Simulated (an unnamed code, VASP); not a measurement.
Two plane-wave programs on Mg2Sn

File POSCAR:

```
Mg2Sn
1.0
    0.0000000000      3.5151326934      3.5151326934
    3.5151326934      0.0000000000      3.5151326934
    3.5151326934      3.5151326934      0.0000000000
Sn Mg
1 2
Direct
    0.0000000000      0.0000000000      0.0000000000
    0.2500000000      0.2500000000      0.2500000000
    0.7500000000      0.7500000000      0.7500000000
```

The input INCAR.step1:

```
SYSTEM = Mg2Sn
PREC = Accurate ; ENCUT = 520
EDIFF = 1E-5 ; ISMEAR = -1
SIGMA = 0.02 ; LREAL = .FALSE.
LASPH = .TRUE. ; NELM = 120
ALGO = Normal ; ISIF = 2
LWAVE = .TRUE. ; LCHARG = .FALSE.
NBANDS = 16 ; GGA = PE
GGA_COMPAT = .FALSE.
```

File INCAR.step2:

```
SYSTEM = Mg2Sn
PREC = Accurate ; ENCUT = 520
EDIFF = 1E-6 ; ISMEAR = -1
SIGMA = 0.02 ; LREAL = .FALSE.
LASPH = .TRUE. ; NELM = 120
ALGO = Normal ; ISIF = 2
LWAVE = .FALSE. ; LCHARG = .FALSE.
GGA = PE ; LHFCALC = .TRUE.
HFSCREEN = 0.2079 ; PRECFOCK = Normal
NBANDS = 16 ; ISTART = 1
GGA_COMPAT = .FALSE.
```

Contents of KPOINTS:

```
regular mesh
0
G
  4 4 4
  0 0 0
```

Input for the unnamed code:

```yaml
crystal:
  lattice:
    - [0.0, 3.5151326934, 3.5151326934]
    - [3.5151326934, 0.0, 3.5151326934]
    - [3.5151326934, 3.5151326934, 0.0]
  atoms:
    - { symbol: Sn, position: [0.0, 0.0, 0.0] }
    - { symbol: Mg, position: [0.25, 0.25, 0.25] }
    - { symbol: Mg, position: [0.75, 0.75, 0.75] }
kpoints:
  mp_grid: { grid: [4, 4, 4] }
  band_path:
    path:
      - [0.0, 0.0, 0.0]
      - [0.5, 0.0, 0.5]
      - [0.625, 0.25, 0.625]
      - [0.375, 0.375, 0.75]
      - [0.5, 0.5, 0.5]
      - [0.5, 0.25, 0.75]
      - [0.0, 0.5, 0.5]
    npoints: 1
hamiltonian:
  xc: hse06
scf:
  occupations: { method: fermi_dirac, width: 0.02 }
  n_extra_bands: 4
output:
  forces: true
  stress: true
  eigenvalues: true
```

Change from the starting cell: hydrostatic strain +4.0%.

Alike in both runs: task single point; functional HSE06; k mesh 4 × 4 × 4; occupations fermi-dirac, width 0.02 eV; no spin polarisation.

|  | VASP | unnamed code |
| --- | --- | --- |
| version | VASP 6.6.1 | unnamed code |
| potentials or method | VASP PAW PBE potentials, release 64 (Sn_d, Mg) | plane waves, PAW |
| plane-wave cutoff (eV) | 520 | 420 |
| valence electrons in the cell | 18 | 34 |

|  | VASP | unnamed code | unnamed code less VASP |
| --- | --- | --- | --- |
| pressure (GPa) | -4.1 | -4.0 | +0.16 |

VASP's potentials hold 18 valence electrons a cell and the unnamed code's 34, so a difference there can come from the potentials and not from the codes. The unnamed code's warnings: filled band counts differ across k points, stress exchange threshold loose, stress scf threshold loose.

The k mesh is coarse, so the values compare programs but aren't converged.

Cost of the runs:

|  | unnamed code | VASP |
| --- | --- | --- |
| wall time | 29 s | not given |
| run on | 2 threads | 1 core |
| processor | AMD EPYC 7R13 (Zen 3) | Intel Xeon 6975P-C (Granite Rapids) |
| GPUs | 1 NVIDIA H100 GPU | none |
| launch command | not recorded | `mpirun -np 1 vasp_std > vasp.out` |

Each run was timed once on a shared host, so it is rough. A time includes anything else that the run computed. The unnamed code was a development build. These times show the scale of the cost.
